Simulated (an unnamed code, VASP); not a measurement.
Two plane-wave programs on W12SeS23

```xyz
36
Lattice="6.3600 0.0000 0.0000 -4.7700 8.2619 0.0000 0.0000 0.0000 12.5000" Properties=species:S:1:pos:R:3 pbc="T T T"
W    -0.0003    1.8362    3.1166
W    -1.5910    4.5906    3.1150
W    -3.1802    7.3435    3.1150
W     3.1797    1.8371    3.1143
W     1.5904    4.5906    3.1152
W    -0.0004    7.3432    3.1150
W     1.6019    0.9099    9.3905
W     0.0004    3.6880    9.3891
W    -1.5908    6.4235    9.4030
W     4.7586    0.9091    9.3904
W     3.1801    3.6722    9.3940
W     1.5915    6.4274    9.3988
Se    0.0002    1.8356    7.6559
S    -1.5954    4.5992    7.8272
S    -3.1746    7.3340    7.8290
S     3.1803    1.8365    7.8241
S     1.5959    4.6006    7.8263
S    -0.0047    7.3323    7.8291
S     1.5890    0.9185    1.5467
S    -0.0002    3.6717    1.5471
S    -1.5903    6.4259    1.5460
S     4.7704    0.9183    1.5468
S     3.1796    3.6724    1.5459
S     1.5898    6.4261    1.5462
S     0.0002    1.8374   10.9358
S    -1.5911    4.5861   10.9669
S    -3.1802    7.3446   10.9694
S     3.1802    1.8362   10.9637
S     1.5917    4.5901   10.9648
S     0.0009    7.3436   10.9689
S     1.5917    0.9171    4.6830
S    -0.0003    3.6747    4.6833
S    -1.5904    6.4258    4.6845
S     4.7677    0.9170    4.6830
S     3.1797    3.6726    4.6847
S     1.5899    6.4260    4.6847
```

Alike in both runs: functional PBE; k mesh 4 × 3 × 2; occupations fermi-dirac, width 0.01 eV; no spin polarisation.

The unnamed code relaxed the structure, and its values are those at the end. VASP's run is a single point on that final structure, the one shown.

```csv
,VASP,unnamed code
version,VASP 6.6.1,unnamed code
potentials or method,"VASP PAW PBE potentials, release 64 (W_sv, Se, S)","plane-wave PAW, scalar-relativistic"
plane-wave cutoff (eV),520,420
valence electrons in the cell,312,322
```

VASP gave:

```
gap on the k mesh at the Fermi level (eV) : 1.09
pressure (GPa)                            : 2.0
rms of the force components (eV/Å)        : 0.010
```

Q: Which values does the unnamed code return?

A: gap on the k mesh at the Fermi level (eV): 1.08; pressure (GPa): 2.0; rms of the force components (eV/Å): 0.006.

VASP's potentials hold 312 valence electrons a cell and the unnamed code's 322, so a difference there can come from the potentials and not from the codes. The unnamed code's warnings: stress scf threshold loose.

Neither program's run includes spin-orbit coupling.

Time and hardware:

|  | unnamed code | VASP |
| --- | --- | --- |
| wall time | 296 s | not given |
| run on | 4 threads | 1 MPI rank |
| processor | Arm Neoverse V1 | Intel Xeon 8481C |
| GPUs | none | 1 NVIDIA H100 GPU |
| launch command | `dft run input.yaml --threads 4 --pin off --max-ram 8192MiB --backend cpu --events-out ev --progress --plain --runs-dir out` | `mpirun -np 1 vasp_std > vasp.out` |

Each time is that of a single run on a shared host, so it is rough. The unnamed code's time covers its whole relaxation, of 5 steps. The unnamed code was a development build.
